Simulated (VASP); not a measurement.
# Be3TeSe2 (I4/mmm) in VASP: a series of runs

Runs on Be3TeSe2. Level: PBE. Tasks: single point.

Everything below comes from runs of VASP 6.6.1. Logs are shortened: lines on timing, memory, paths and dates and some standing lists are left out, and cuts for length are marked.

## Step 1: The cell of the first run

Symmetry: I4/mmm, No. 139, tetragonal system. The conventional cell has a = 3.647 Å, b = 3.647 Å, c = 14.953 Å, α = 90.00°, β = 90.00°, γ = 90.00°. Within 3.0 Å of Be (site symmetry 4mm) lie 5 Se at 2.30 to 2.58 Å and 1 Te at 2.64 Å. Within 3.3 Å of Be (site symmetry 4/mmm) lie 2 Se at 2.54 Å and 4 Te at 2.58 Å. Te (site symmetry 4/mmm) has 6 Be at 2.58 to 2.64 Å within 3.4 Å. Se (site symmetry 4mm) has 6 Be at 2.30 to 2.58 Å within 3.0 Å.

The cell was generated, and may not be a known phase.

## Step 2: Single point, PBE

The input, INCAR:

```
SYSTEM = Be3TeSe2
PREC = Accurate
ENCUT = 600
EDIFF = 1E-6
ISMEAR = 0
SIGMA = 0.15
LREAL = .FALSE.
LASPH = .TRUE.
NELM = 120
ALGO = Normal
ISIF = 2
LWAVE = .FALSE.
LCHARG = .FALSE.
GGA = PE
NBANDS = 21
GGA_COMPAT = .FALSE.
```

The input, KPOINTS:

```
regular mesh
0
G
  4 4 4
  0 0 0
```

The input, POSCAR:

```
Be3TeSe2
1.0
   -1.8236765085      1.8236765085      7.4766260871
    1.8236765085     -1.8236765085      7.4766260871
    1.8236765085      1.8236765085     -7.4766260871
Be Te Se
3 1 2
Direct
    0.6764769627      0.6764769627      0.0000000000
    0.0000000000      0.0000000000      0.0000000000
    0.3235230373      0.3235230373      0.0000000000
    0.5000000000      0.5000000000      0.0000000000
    0.8303958770      0.8303958770      0.0000000000
    0.1696041230      0.1696041230      0.0000000000
```

Potentials or basis: VASP PAW PBE potentials, release 64 (Be, Te, Se).

Run with:

```sh
> cat potpaw_PBE.64/Be/POTCAR potpaw_PBE.64/Te/POTCAR potpaw_PBE.64/Se/POTCAR > POTCAR
> mpirun -np 1 vasp_std > vasp.out
```

OUTCAR:

```text
SYSTEM = Be3TeSe2
   PREC = Accurate
   ENCUT = 600
   EDIFF = 1E-6
   ISMEAR = 0
   LREAL = .FALSE.
   LASPH = .TRUE.
   NELM = 120
   ISIF = 2
   GGA = PE

 ion  position               nearest neighbor table
   1  0.676  0.676  0.000-   5 2.30   6 2.58   6 2.58   6 2.58   6 2.58   4 2.64
   2  0.000  0.000  0.000-   5 2.54   6 2.54   4 2.58   4 2.58   4 2.58   4 2.58
   3  0.324  0.324  0.000-   6 2.30   5 2.58   5 2.58   5 2.58   5 2.58   4 2.64
   4  0.500  0.500  0.000-   2 2.58   2 2.58   2 2.58   2 2.58   3 2.64   1 2.64
   5  0.830  0.830  0.000-   1 2.30   2 2.54   3 2.58   3 2.58   3 2.58   3 2.58
   6  0.170  0.170  0.000-   3 2.30   2 2.54   1 2.58   1 2.58   1 2.58   1 2.58

  LATTYP: Found a body centered tetragonal cell.
 ALAT       =     3.6473530170
 C/A-ratio  =     4.0997545630

  Lattice vectors:

 A1 = (  -1.8236765085,   1.8236765085,   7.4766260871)
 A2 = (   1.8236765085,  -1.8236765085,   7.4766260871)
 A3 = (   1.8236765085,   1.8236765085,  -7.4766260871)

Analysis of symmetry for initial positions (statically):
=====================================================================
 Subroutine PRICEL returns:
 Original cell was already a primitive cell.

 Routine SETGRP: Setting up the symmetry group for a
 body centered tetragonal supercell.

 Subroutine GETGRP returns: Found 16 space group operations
 (whereof 16 operations were pure point group operations)
 out of a pool of 16 trial point group operations.

The static configuration has the point symmetry D_4h.

Analysis of symmetry for dynamics (positions and initial velocities):
=====================================================================
 Subroutine PRICEL returns:
 Original cell was already a primitive cell.

 Routine SETGRP: Setting up the symmetry group for a
 body centered tetragonal supercell.

 Subroutine GETGRP returns: Found 16 space group operations
 (whereof 16 operations were pure point group operations)
 out of a pool of 16 trial point group operations.

The dynamic configuration has the point symmetry D_4h.

 Subroutine INISYM returns: Found 16 space group operations
 (whereof 16 operations are pure point group operations),
 and found     1 'primitive' translations

----------------------------------------------------------------------------------------

[... 88 lines left out ...]
   EDIFF  = 0.1E-05   stopping-criterion for ELM
   LREAL  =      F    real-space projection
   EDIFFG = 0.1E-04   stopping-criterion for IOM
   NSW    =      0    number of steps for IOM
   IBRION =     -1    ionic relax: 0-MD 1-quasi-New 2-CG
   NFREE  =      0    steps in history (QN), initial steepest desc. (CG)
   ISIF   =      2    stress and relaxation
   ISYM   =      2    0-nonsym 1-usesym 2-fastsym
   POTIM  = 0.5000    time-step for ionic-motion
   TEBEG  =    0.0;   TEEND  =   0.0 temperature during run
   PSTRESS=    0.0 pullay stress
   NELECT =      24.0000    total number of electrons
   NUPDOWN=      -1.0000    fix difference up-down
   EMIN   =  10.00;   EMAX   =-10.00  energy-range for DOS
   EFERMI =   0.00;   METHOD = LEGACY
   ISMEAR =     0;   SIGMA  =   0.15  broadening in eV -4-tet -1-fermi 0-gaus
   EFERMI_NEDOS =   21; number of points for ismear=-14 and -15
   IALGO  =     38    algorithm
   IMIX   =      4    mixing-type and parameters
     AMIX     =   0.40;   BMIX     =  1.00
     AMIX_MAG =   1.60;   BMIX_MAG =  1.00
  volume/ion in A,a.u.               =      16.58       111.87
  Fermi-wavevector in a.u.,A,eV,Ry     =   1.019197  1.926003 14.133224  1.038763
  Thomas-Fermi vector in A             =   2.152697
   LORBIT       =      0    0 simple, 1 ext, 2 COOP (PROOUT), +10 PAW based schemes
   GGA     = PE    functional components
   LHFCALC =     F    Hartree Fock is set to
   AEXX    =    0.0000 exact exchange contribution
   IVDW    =     0    specifies the selected vdW correction
   LEPSILON=     F    determine dielectric tensor
   LRPA    =     F    only Hartree local field effects (RPA)
 non-spin polarized calculation
 Gauss-broadening in eV      SIGMA  =   0.15
  energy-cutoff  :      600.00
  volume of cell :       99.46
 maximum number of plane-waves:      3334
   NGX = 31   NGY = 31   NGZ = 31

 number of electron      24.0000000 magnetization

 Free energy of the ion-electron system (eV)
  ---------------------------------------------------
  ext. energy  EPLUGINS =         0.00000000
  ---------------------------------------------------
  free energy    TOTEN  =       -21.76409185 eV

  energy without entropy =      -21.74369870  energy(sigma->0) =      -21.75389528

 E-fermi :   6.0970     XC(G=0): -10.0905

 val. band max:        6.0605008021   @ k =   0.2500   0.0000   0.0000
 cond. band min:       6.2315564692   @ k =   0.2500   0.2500   0.2500
 fundamental gap:      0.1710556671
 Fermi energy:         6.0969945438

 k-point     1 :       0.0000    0.0000    0.0000
  band No.  band energies     occupation
      1      -8.4381      2.00000
      2      -6.9028      2.00000
      3      -6.1601      2.00000
      4       1.1875      2.00000
      5       1.4631      2.00000
      6       3.2079      2.00000
[... 301 lines left out ...]
     20      12.4083      0.00000
     21      13.0102      0.00000

------------------------ aborting loop because EDIFF is reached ----------------------------------------

  FORCE on cell =-STRESS in cart. coord.  units (eV):
  Direction    XX          YY          ZZ          XY          YZ          ZX
  --------------------------------------------------------------------------------------
  -------------------------------------------------------------------------------------
  Total        0.1479684      0.1479684      0.1939913      0.0000000     -0.0000000      0.0000000
  in kB        2.3835175      2.3835175      3.1248670      0.0000000     -0.0000000      0.0000000
  external PRESSURE =       2.6306340 kB  Pullay stress =       0.0000000 kB

 VOLUME and BASIS-vectors are now :
 -----------------------------------------------------------------------------
  energy-cutoff  :      600.00
  volume of cell :       99.46
      direct lattice vectors                 reciprocal lattice vectors
    -1.823676508  1.823676508  7.476626087     0.000000000  0.274171432  0.066875084
     1.823676508 -1.823676508  7.476626087     0.274171432  0.000000000  0.066875084
     1.823676508  1.823676508 -7.476626087     0.274171432  0.274171432  0.000000000

 POSITION                                       TOTAL-FORCE (eV/Angst)
 -----------------------------------------------------------------------------------
      0.00000      0.00000     10.11553        -0.000000     -0.000000      0.018846
      0.00000      0.00000      0.00000         0.000000      0.000000      0.000000
      0.00000      0.00000      4.83772         0.000000      0.000000     -0.018846
      0.00000      0.00000      7.47663         0.000000      0.000000      0.000000
      0.00000      0.00000     12.41712         0.000000      0.000000      0.001914
      0.00000      0.00000      2.53613         0.000000      0.000000     -0.001914
 -----------------------------------------------------------------------------------
    total drift:                                0.000000      0.000000      0.000000

  FREE ENERGIE OF THE ION-ELECTRON SYSTEM (eV)
  ---------------------------------------------------
  free  energy   TOTEN  =       -21.7640918528 eV

  energy  without entropy=      -21.7436986989  energy(sigma->0) =      -21.75389528
```

OSZICAR:

```text
N       E                     dE             d eps       ncg     rms          rms(c)
DAV:   1     0.979420927470E+02    0.97942E+02   -0.10881E+04   546   0.109E+03
DAV:   2    -0.122748119663E+02   -0.11022E+03   -0.10502E+03   667   0.177E+02
DAV:   3    -0.217226800901E+02   -0.94479E+01   -0.92494E+01   740   0.554E+01
DAV:   4    -0.218710935462E+02   -0.14841E+00   -0.14825E+00   685   0.728E+00
DAV:   5    -0.218728533196E+02   -0.17598E-02   -0.17595E-02   752   0.899E-01    0.693E+00
DAV:   6    -0.217547243614E+02    0.11813E+00   -0.22585E-01   711   0.247E+00    0.434E+00
DAV:   7    -0.217639649722E+02   -0.92406E-02   -0.14711E-01   637   0.178E+00    0.119E+00
DAV:   8    -0.217640673883E+02   -0.10242E-03   -0.75427E-03   692   0.491E-01    0.196E-01
DAV:   9    -0.217640009237E+02    0.66465E-04   -0.23176E-03   685   0.244E-01    0.644E-02
DAV:  10    -0.217640759223E+02   -0.74999E-04   -0.24034E-04   666   0.819E-02    0.442E-02
DAV:  11    -0.217640899369E+02   -0.14015E-04   -0.29063E-05   695   0.323E-02    0.135E-02
DAV:  12    -0.217640920003E+02   -0.20634E-05   -0.77347E-06   656   0.143E-02    0.371E-03
DAV:  13    -0.217640918528E+02    0.14752E-06   -0.74983E-07   448   0.489E-03
   1 F= -.21764092E+02 E0= -.21753895E+02  d E =-.203932E-01
```

Run time: 2.4 min. Hardware: 1 thread of Intel Xeon 8481C, shared host; peak memory 0.55 GiB.

Results:

```yaml
Free_energy: -21.7641 eV
Pressure: 0.3 GPa
Largest_force: 0.019 eV/Å
Band_gap_on_the_k_mesh: zero (bands 12 and 13 overlap by 0.47 eV)
```

Forces in eV/Å, atoms in the order of the input:
```
Be   0.000  0.000  0.019
Be   0.000  0.000  0.000
Be   0.000  0.000 -0.019
Te   0.000  0.000  0.000
Se   0.000  0.000  0.002
Se   0.000  0.000 -0.002
```

Levels at points of the mesh, in eV from the Fermi level:
| k point | band 10 | band 11 | band 12 | band 13 | band 14 | band 15 |
| --- | --- | --- | --- | --- | --- | --- |
| (0.00, 0.00, 0.00) | -0.71 | -0.26 | -0.26 | 0.27 | 0.63 | 3.14 |
| (0.50, 0.00, 0.00) | -1.03 | -0.40 | -0.06 | 2.38 | 2.55 | 2.63 |
| (0.50, 0.50, 0.00) | -3.85 | -3.19 | -2.80 | -0.38 | 1.64 | 2.50 |
| (0.50, 0.50, 0.50) | -1.31 | -1.27 | -1.27 | -0.51 | 3.40 | 3.51 |

Caveat: the k points lie up to 0.44 Å⁻¹ apart; semilocal functionals underestimate gaps, and a narrow one can read as zero; spin-orbit coupling is left out, which moves the levels of the heavy elements.

## Step 3: Single point, PBE

This run uses another cell than the first one, of 28.18 Å³/atom.

The input, INCAR:

```
SYSTEM = Be3TeSe2
  ALGO = Normal
  EDIFF = 1E-6
  ENCUT = 600
  GGA = PE
  GGA_COMPAT = .FALSE.
  ISIF = 2
  ISMEAR = 0
  LASPH = .TRUE.
  LCHARG = .FALSE.
  LREAL = .FALSE.
  LWAVE = .FALSE.
  NBANDS = 21
  NELM = 120
  PREC = Accurate
  SIGMA = 0.15
```

The input, KPOINTS:

```
k-points
0
G
  3 3 3
  0 0 0
```

The input, POSCAR:

```
Be3TeSe2
1.0
   -3.2742965965      3.2742965965      3.9424431793
    3.2742965965     -3.2742965965      3.9424431793
    3.2742965965      3.2742965965     -3.9424431793
Be Te Se
3 1 2
Direct
    0.7500000000      0.2500000000      0.5000000000
    0.2500000000      0.7500000000      0.5000000000
    0.0000000000      0.0000000000      0.0000000000
    0.5000000000      0.5000000000      0.0000000000
    0.5000000000      0.0000000000      0.5000000000
    0.0000000000      0.5000000000      0.5000000000
```

Potentials or basis: VASP PAW PBE potentials, release 64 (Be, Te, Se).

Run with:

```sh
> cat potpaw_PBE.64/Be/POTCAR potpaw_PBE.64/Te/POTCAR potpaw_PBE.64/Se/POTCAR > POTCAR
> mpirun -np 1 vasp_std > vasp.out
```

Run time: 56 s. Hardware: 1 thread of Intel Xeon 8481C, shared host; peak memory 0.34 GiB.

The run converged. Its results:

- Free energy: -16.1644 eV
- Pressure: 0.1 GPa
- Band gap on the k mesh: zero (bands 12 and 13 overlap by 1.55 eV)

Stress tensor (GPa, compression positive):
```
0.01 0.00 0.00
0.00 0.01 0.00
0.00 0.00 0.28
```

Levels at points of the mesh, in eV from the Fermi level:
```csv
k point,band 8,band 9,band 10,band 11,band 12,band 13,band 14,band 15,band 16,band 17
"(0.00, 0.00, 0.00)",-3.37,-3.37,-1.65,-1.13,0.39,0.39,1.30,1.52,1.52,3.19
```

Caveat: the k points lie up to 0.42 Å⁻¹ apart, too coarse for converged energies and pressures of a metal; spin-orbit coupling is left out, which moves the levels of the heavy elements.

The gap in the log of VASP goes by the Fermi energy; the results here count the filled bands.